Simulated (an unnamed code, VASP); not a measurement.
**Two plane-wave programs on NaTaO**

```
Na Ta O
1.0
     3.44507    0.00000    0.00000
    -1.72254    2.98352    0.00000
     0.00000    0.00000    5.82643
Na Ta O
1 1 1
Direct
  0.00000 0.00000 0.00000
  0.66667 0.33333 0.50000
  0.33333 0.66667 0.50000
```

Change from the starting cell: species swapped into the EuGaSi type (P-6m2, No. 187).

Alike in both runs: functional PBE; k mesh 6 × 6 × 5; occupations gaussian, width 0.2 eV; no spin polarisation.

The unnamed code relaxed the structure, and its values are those at the end. VASP's run is a single point on that final structure, the one shown.

|  | VASP | unnamed code |
| --- | --- | --- |
| version | VASP 6.6.1 | unnamed code |
| potentials or method | VASP PAW PBE potentials, release 64 (Na_pv, Ta_pv, O) | scalar-relativistic, plane waves, PAW |
| plane-wave cutoff (eV) | 600 | 420 |
| valence electrons in the cell | 24 | 28 |

The unnamed code gave:

| Item | Value |
| --- | --- |
| gap on the k mesh at the Fermi level (eV) | none |
| pressure (GPa) | 0.1 |

Task: Which values does VASP return?

Result: gap on the k mesh at the Fermi level (eV): none; pressure (GPa): 0.3.

A gap of «none» marks a metal or a gap that the smearing closes. The functional is the same, so the differences come from potentials, cutoffs and numerics. VASP's potentials hold 24 valence electrons a cell and the unnamed code's 28, so a difference there can come from the potentials and not from the codes.

Neither program's run includes spin-orbit coupling.

Time and hardware:

|  | unnamed code | VASP |
| --- | --- | --- |
| wall time | 33 s | not given |
| run on | 1 thread | 1 core |
| processor | Arm Neoverse V1 | Intel Xeon 8259CL |
| launch command | `dft run input.yaml --threads 1 --pin off --max-ram 2560MiB --backend cpu --events-out ev --progress --plain --runs-dir out` | `mpirun -np 1 vasp_std > vasp.out` |

Each run was timed once on a host shared with other jobs, which can slow it. The unnamed code's time covers its whole relaxation, of 14 steps. The unnamed code was a development build.
